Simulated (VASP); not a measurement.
A run of VASP 6.6.1 is set up as follows.

File INCAR:

```
PREC     = Accurate       # precision mode
ENCUT    = 700            # plane-wave cutoff, eV
EDIFF    = 1E-7           # SCF threshold, eV
ISMEAR   = -1             # smearing method
SIGMA    = 0.02           # smearing width, eV
LREAL    = False          # projectors in reciprocal space
LASPH    = True           # aspherical terms in the spheres
NELM     = 120            # most SCF steps
ALGO     = Normal         # electronic algorithm
ISIF     = 3              # what is computed and relaxed
LWAVE    = False          # write WAVECAR
LCHARG   = False          # write CHGCAR
LDIPOL   = True         
IDIPOL   = 3            
DIPOL    = 0.5 0.5 0.500
GGA      = PE             # functional
IBRION   = 2              # ionic algorithm
NSW      = 80             # ionic steps
EDIFFG   = -0.005         # ionic threshold
GGA_COMPAT= False        
NELMIN   = 4            
NELMDL   = -8           
LATTICE_CONSTRAINTS= .TRUE. .TRUE. .FALSE.
```

Contents of KPOINTS:

```
regular mesh
0
Gamma
  12 12 1
```

POSCAR

```
CrO2
1.0
    2.5680492200      0.0000000000      0.0000000000
   -1.2840246100      2.2239958627      0.0000000000
    0.0000000000      0.0000000000     18.0000000000
Cr O
1 2
Direct
    0.3333333333      0.6666666667      0.5000000000
    0.6666666667      0.3333333333      0.5696496289
    0.6666666667      0.3333333333      0.4303503711
```

Potentials or basis: VASP PAW PBE potentials, release 64 (Cr_pv, O).

Run with:

```console
$ cat potpaw_PBE.64/Cr_pv/POTCAR potpaw_PBE.64/O/POTCAR > POTCAR
$ mpirun -np 1 vasp_std > vasp.out
```

(1) Estimate the space group after relaxing (to 0.1 Å).

(2) What does it give for the relaxed cell?

(3) What does it give for the band gap on the k mesh?

## Answers

(1) P-6m2 (No. 187).

(2) a = 2.623 Å, b = 2.623 Å, c = 18.000 Å, α = 90.00°, β = 90.00°, γ = 120.00°.

(3) 0.40 eV (least direct gap 1.59 eV).

Caveat: semilocal functionals underestimate gaps, and a narrow one can read as zero; the run has no spin polarisation.

The PBE cell relaxation behind this (3 atoms in its input) took 2.7 min (wall time) on one MPI rank of Intel Xeon 6975P-C (Granite Rapids). The host was shared with other jobs.
